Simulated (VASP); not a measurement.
# Zn2InO (P-4m2) in VASP: further runs, part 3 of 3

VASP 6.6.1.

## 5. Single point, PBE

INCAR reads:

```
SYSTEM = Zn2InO
PREC = Accurate ; ENCUT = 520
EDIFF = 1E-6 ; ISMEAR = 0
SIGMA = 0.2 ; LREAL = .False.
LASPH = .True. ; NELM = 60
ALGO = Normal ; ISIF = 2
LWAVE = .False. ; LCHARG = .False.
GGA = PE ; NBANDS = 53
```

KPOINTS reads:

```
regular mesh
0
Gamma
  6 4 4
  0 0 0
```

POSCAR reads:

```
Zn2InO
1.0
    0.0000000000     -3.2056880635      0.0000000000
   -6.4113761270      0.0000000000      0.0000000000
    0.0000000000      0.0000000000     -6.8466149919
Zn In O
4 2 2
Direct
    0.0000000000      0.7500000000      0.1764357532
    0.0000000000      0.2500000000      0.1764357532
    0.5000000000      1.0000000000      0.8235642468
    0.5000000000      0.5000000000      0.8235642468
    0.5000000000      0.7500000000      0.5000000000
    0.5000000000      0.2500000000      0.5000000000
    1.0000000000      1.0000000000      1.0000000000
    0.0000000000      0.5000000000      1.0000000000
```

Potentials or basis: VASP PAW PBE potentials, release 64 (Zn, In_d, O).

Run with:

```console
> cat potpaw_PBE.64/Zn/POTCAR potpaw_PBE.64/In_d/POTCAR potpaw_PBE.64/O/POTCAR > POTCAR
> mpirun -np 1 vasp_std > vasp.out
```

OUTCAR:

```text
SYSTEM = Zn2InO
   PREC = Accurate
   ENCUT = 520
   EDIFF = 1E-6
   ISMEAR = 0
   LREAL = .False.
   LASPH = .True.
   NELM = 60
   ISIF = 2
   GGA = PE

 ion  position               nearest neighbor table
   1  0.000  0.750  0.176-   7 2.01   8 2.01   5 2.73   5 2.73
   2  0.000  0.250  0.176-   7 2.01   8 2.01   6 2.73   6 2.73
   3  0.500  0.000  0.824-   7 2.01   7 2.01   5 2.73   6 2.73
   4  0.500  0.500  0.824-   8 2.01   8 2.01   5 2.73   6 2.73
   5  0.500  0.750  0.500-   1 2.73   3 2.73   4 2.73   1 2.73   6 3.21   6 3.21
   6  0.500  0.250  0.500-   2 2.73   3 2.73   4 2.73   2 2.73   5 3.21   5 3.21
   7  0.000  0.000  0.000-   1 2.01   2 2.01   3 2.01   3 2.01
   8  0.000  0.500  0.000-   1 2.01   2 2.01   4 2.01   4 2.01

  LATTYP: Found a simple orthorhombic cell.
 ALAT       =     3.2056880635
 B/A-ratio  =     2.0000000000
 C/A-ratio  =     2.1357708100

  Lattice vectors:

 A1 = (   0.0000000000,  -3.2056880635,   0.0000000000)
 A2 = (  -6.4113761270,   0.0000000000,   0.0000000000)
 A3 = (   0.0000000000,   0.0000000000,  -6.8466149919)

Analysis of symmetry for initial positions (statically):
=====================================================================
 Subroutine PRICEL returns following result:

  LATTYP: Found a simple tetragonal cell.
 ALAT       =     3.2056880635
 C/A-ratio  =     2.1357708100

  Lattice vectors:

 A1 = (   0.0000000000,  -3.2056880635,   0.0000000000)
 A2 = (  -3.2056880635,   0.0000000000,   0.0000000000)
 A3 = (   0.0000000000,   0.0000000000,  -6.8466149919)

   2 primitive cells build up your supercell.

 Routine SETGRP: Setting up the symmetry group for a
 simple orthorhombic supercell.

 Subroutine GETGRP returns: Found  4 space group operations
 (whereof  4 operations were pure point group operations)
 out of a pool of  8 trial point group operations.

The static configuration has the point symmetry C_2v.

Analysis of symmetry for dynamics (positions and initial velocities):
=====================================================================
 Subroutine PRICEL returns following result:

  LATTYP: Found a simple tetragonal cell.
 ALAT       =     3.2056880635
 C/A-ratio  =     2.1357708100

  Lattice vectors:

 A1 = (   0.0000000000,  -3.2056880635,   0.0000000000)
 A2 = (  -3.2056880635,   0.0000000000,   0.0000000000)
 A3 = (   0.0000000000,   0.0000000000,  -6.8466149919)

   2 primitive cells build up your supercell.

 Routine SETGRP: Setting up the symmetry group for a
 simple orthorhombic supercell.

 Subroutine GETGRP returns: Found  4 space group operations
 (whereof  4 operations were pure point group operations)
 out of a pool of  8 trial point group operations.

The dynamic configuration has the point symmetry C_2v.

 Subroutine INISYM returns: Found  4 space group operations
 (whereof  4 operations are pure point group operations),
 and found     2 'primitive' translations

----------------------------------------------------------------------------------------

[... 44 lines left out ...]
     0.000000000  0.000000000  0.000000000

 Subroutine IBZKPT returns following result:
 ===========================================

 Found     36 irreducible k-points:

 Following reciprocal coordinates:
            Coordinates               Weight
  0.000000  0.000000  0.000000      1.000000
  0.166667  0.000000  0.000000      2.000000
  0.333333  0.000000  0.000000      2.000000
  0.500000  0.000000  0.000000      1.000000
  0.000000  0.250000  0.000000      2.000000
  0.166667  0.250000  0.000000      4.000000
[... 16 lines left out ...]
  0.333333  0.500000  0.250000      4.000000
  0.500000  0.500000  0.250000      2.000000
 [... further k-points ...]
   k-points           NKPTS =     36   k-points in BZ     NKDIM =     36   number of bands    NBANDS=     53
   number of dos      NEDOS =    301   number of ions     NIONS =      8
   total plane-waves  NPLWV =  62208
   dimension x,y,z NGX =    24 NGY =   48 NGZ =   54
   dimension x,y,z NGXF=    48 NGYF=   96 NGZF=  108
   ions per type =               4   2   2
   NGX,Y,Z   is equivalent  to a cutoff of  12.45, 12.45, 13.11 a.u.
   NGXF,Y,Z  is equivalent  to a cutoff of  24.89, 24.89, 26.22 a.u.
 SYSTEM =  Zn2InO
   PREC   = accura    normal or accurate (medium, high low for compatibility)
   ISTART =      0    job   : 0-new  1-cont  2-samecut
   ICHARG =      2    charge: 1-file 2-atom 10-const
   ISPIN  =      1    spin polarized calculation?
   LNONCOLLINEAR =      F non collinear calculations
   LSORBIT =      F    spin-orbit coupling
   LASPH  =      T    aspherical Exc in radial PAW
   ENCUT  =  520.0 eV  38.22 Ry    6.18 a.u.   5.96 11.92 12.73*2*pi/ulx,y,z
   NELM   =     60;   NELMIN=  2; NELMDL= -5     # of ELM steps
   EDIFF  = 0.1E-05   stopping-criterion for ELM
   LREAL  =      F    real-space projection
   EDIFFG = 0.1E-04   stopping-criterion for IOM
   NSW    =      0    number of steps for IOM
   IBRION =     -1    ionic relax: 0-MD 1-quasi-New 2-CG
   NFREE  =      0    steps in history (QN), initial steepest desc. (CG)
   ISIF   =      2    stress and relaxation
   ISYM   =      2    0-nonsym 1-usesym 2-fastsym
   POTIM  = 0.5000    time-step for ionic-motion
   TEBEG  =    0.0;   TEEND  =   0.0 temperature during run
   PSTRESS=    0.0 pullay stress
   NELECT =      86.0000    total number of electrons
   NUPDOWN=      -1.0000    fix difference up-down
   EMIN   =  10.00;   EMAX   =-10.00  energy-range for DOS
   EFERMI =   0.00;   METHOD = LEGACY
   ISMEAR =     0;   SIGMA  =   0.20  broadening in eV -4-tet -1-fermi 0-gaus
   EFERMI_NEDOS =   21; number of points for ismear=-14 and -15
   IALGO  =     38    algorithm
   IMIX   =      4    mixing-type and parameters
     AMIX     =   0.40;   BMIX     =  1.00
     AMIX_MAG =   1.60;   BMIX_MAG =  1.00
  volume/ion in A,a.u.               =      17.59       118.70
  Fermi-wavevector in a.u.,A,eV,Ry     =   1.389286  2.625369 26.260798  1.930114
  Thomas-Fermi vector in A             =   2.513331
   LORBIT       =      0    0 simple, 1 ext, 2 COOP (PROOUT), +10 PAW based schemes
   GGA     = PE    functional components
   LHFCALC =     F    Hartree Fock is set to
   AEXX    =    0.0000 exact exchange contribution
   IVDW    =     0    specifies the selected vdW correction
   LEPSILON=     F    determine dielectric tensor
   LRPA    =     F    only Hartree local field effects (RPA)
 non-spin polarized calculation
 Gauss-broadening in eV      SIGMA  =   0.20
  energy-cutoff  :      520.00
  volume of cell :      140.72
 maximum number of plane-waves:      3818
 NGX is ok and might be reduce to    24
   NGX = 11   NGY = 23   NGZ = 25

 number of electron      86.0000103 magnetization

 Free energy of the ion-electron system (eV)
  ---------------------------------------------------
  ext. energy  EPLUGINS =         0.00000000
  ---------------------------------------------------
  free energy    TOTEN  =       -24.10757013 eV

  energy without entropy =      -24.07087502  energy(sigma->0) =      -24.08922257

 E-fermi :   3.9708     XC(G=0): -10.3767

 val. band max:        3.9503447238   @ k =   0.3333   0.2500   0.2500
 cond. band min:       4.0349618657   @ k =   0.1667   0.0000   0.0000
 fundamental gap:      0.0846171419
 Fermi energy:         3.9708115500

 k-point     1 :       0.0000    0.0000    0.0000
  band No.  band energies     occupation
      1     -15.1896      2.00000
      2     -14.9242      2.00000
      3     -10.7626      2.00000
      4     -10.5990      2.00000
      5     -10.5162      2.00000
      6     -10.5116      2.00000
[... 1333 lines left out ...]
     52       9.8487      0.00000
     53      10.7651      0.00000

 [... further k-points ...]
[... 5 lines left out ...]
  --------------------------------------------------------------------------------------
  -------------------------------------------------------------------------------------
  Total        0.1785456      0.6258728      0.6020120      0.0000000      0.0000000      0.0000000
  in kB        2.0328785      7.1260400      6.8543666      0.0000000      0.0000000      0.0000000
  external PRESSURE =       5.3377617 kB  Pullay stress =       0.0000000 kB

 VOLUME and BASIS-vectors are now :
 -----------------------------------------------------------------------------
  energy-cutoff  :      520.00
  volume of cell :      140.72
      direct lattice vectors                 reciprocal lattice vectors
     0.000000000 -3.205688063  0.000000000     0.000000000 -0.311945511  0.000000000
    -6.411376127  0.000000000  0.000000000    -0.155972755  0.000000000  0.000000000
     0.000000000  0.000000000 -6.846614992     0.000000000  0.000000000 -0.146057578

 POSITION                                       TOTAL-FORCE (eV/Angst)
 -----------------------------------------------------------------------------------
     -4.80853      0.00000     -1.20799         0.000000     -0.000000     -0.073519
     -1.60284      0.00000     -1.20799         0.000000     -0.000000     -0.073519
      0.00000     -1.60284     -5.63863        -0.000000      0.000000      0.072212
     -3.20569     -1.60284     -5.63863        -0.000000      0.000000      0.072212
     -4.80853     -1.60284     -3.42331        -0.000000     -0.000000      0.007762
     -1.60284     -1.60284     -3.42331        -0.000000     -0.000000      0.007762
      0.00000      0.00000      0.00000        -0.000000     -0.000000     -0.006454
     -3.20569      0.00000      0.00000        -0.000000     -0.000000     -0.006454
 -----------------------------------------------------------------------------------
    total drift:                               -0.000000     -0.000000      0.000168

  FREE ENERGIE OF THE ION-ELECTRON SYSTEM (eV)
  ---------------------------------------------------
  free  energy   TOTEN  =       -24.1075701331 eV

  energy  without entropy=      -24.0708750168  energy(sigma->0) =      -24.08922257
```

Wall time 2.5 min (1 thread of AMD EPYC 9R45 (Zen 5), shared host); peak memory 0.33 GiB.

Results:

```yaml
Free_energy: -24.1076 eV
Pressure: 0.5 GPa
Largest_force: 0.074 eV/Å
Band_gap_on_the_k_mesh: zero (bands 43 and 44 overlap by 2.41 eV)
```

Forces in eV/Å, atoms in the order of the input:
```
Zn   0.000  0.000 -0.074
Zn   0.000  0.000 -0.074
Zn   0.000  0.000  0.072
Zn   0.000  0.000  0.072
In   0.000  0.000  0.008
In   0.000  0.000  0.008
O    0.000  0.000 -0.006
O    0.000  0.000 -0.006
```

Levels at points of the mesh, in eV from the Fermi level:
| k point | band 40 | band 41 | band 42 | band 43 | band 44 | band 45 | band 46 | band 47 |
| --- | --- | --- | --- | --- | --- | --- | --- | --- |
| (0.00, 0.00, 0.00) | -2.86 | -2.55 | -1.60 | -1.54 | -0.76 | 2.58 | 3.52 | 3.91 |
| (0.50, 0.00, 0.00) | -2.55 | -1.97 | -1.59 | -0.73 | -0.73 | 1.28 | 2.58 | 3.03 |
| (0.00, 0.50, 0.00) | -2.70 | -1.47 | -1.47 | 0.66 | 0.66 | 1.48 | 1.48 | 4.75 |
| (0.50, 0.50, 0.00) | -3.53 | -2.16 | -2.16 | -0.68 | -0.68 | 2.70 | 2.70 | 3.09 |
| (0.00, 0.00, 0.50) | -2.84 | -2.55 | -2.13 | -0.47 | 0.84 | 1.88 | 3.00 | 3.28 |
| (0.50, 0.00, 0.50) | -2.13 | -1.49 | -0.84 | -0.83 | -0.47 | -0.24 | 0.84 | 3.28 |
| (0.00, 0.50, 0.50) | -2.75 | -2.70 | -2.70 | 1.15 | 1.15 | 3.05 | 3.05 | 3.46 |
| (0.50, 0.50, 0.50) | -3.64 | -1.62 | -1.62 | -0.23 | -0.23 | 1.98 | 1.98 | 3.69 |

Caveat: spin-orbit coupling is left out, which moves the levels of the heavy elements.

## 6. Summary

| task | spin | cell | k mesh | cutoff (eV) | smearing | gap on the mesh (eV) | pressure (GPa) | largest force (eV/Å) |
| --- | --- | --- | --- | --- | --- | --- | --- | --- |
| single point | collinear, ferromagnetic start | a = 4.129, b = 4.129, c = 4.598 Å, 4 atoms, atomic positions A | 4 × 4 × 4 | 520 | gaussian 0.1 eV | none | 21.7 | 4.26 |
| relaxation of cell and atoms | off | relaxed from a = 3.202, b = 3.202, c = 6.840 Å, 4 atoms, atomic positions B | 6 × 6 × 4 | 600 | gaussian 0.1 eV | none | -0.1 | 0.02 |
| single point | off | a = 3.023, b = 3.023, c = 6.773 Å, 4 atoms, atomic positions C | 14 × 14 × 8 | 520 | gaussian 0.1 eV | none | 10.9 | 0.08 |
| single point | off | a = 3.206, b = 6.411, c = 6.847 Å, 8 atoms, atomic positions D | 6 × 4 × 4 | 520 | gaussian 0.2 eV | none | 0.5 | 0.07 |

Alike in all rows: level PBE; potentials or basis VASP PAW PBE potentials, release 64 (Zn, In_d, O).

Caveats: some runs use coarse meshes; spin-orbit coupling is left out, which moves the levels of the heavy elements; forces of over 1 eV/Å act on the atoms, so gaps and moduli don't describe the material at rest (at least some runs); the cell stands under pressure (at least some runs).

Total energies depend on the potentials used, so only differences within one code and one set of settings carry meaning.

The gap in the log of VASP goes by the Fermi energy; the results here count the filled bands.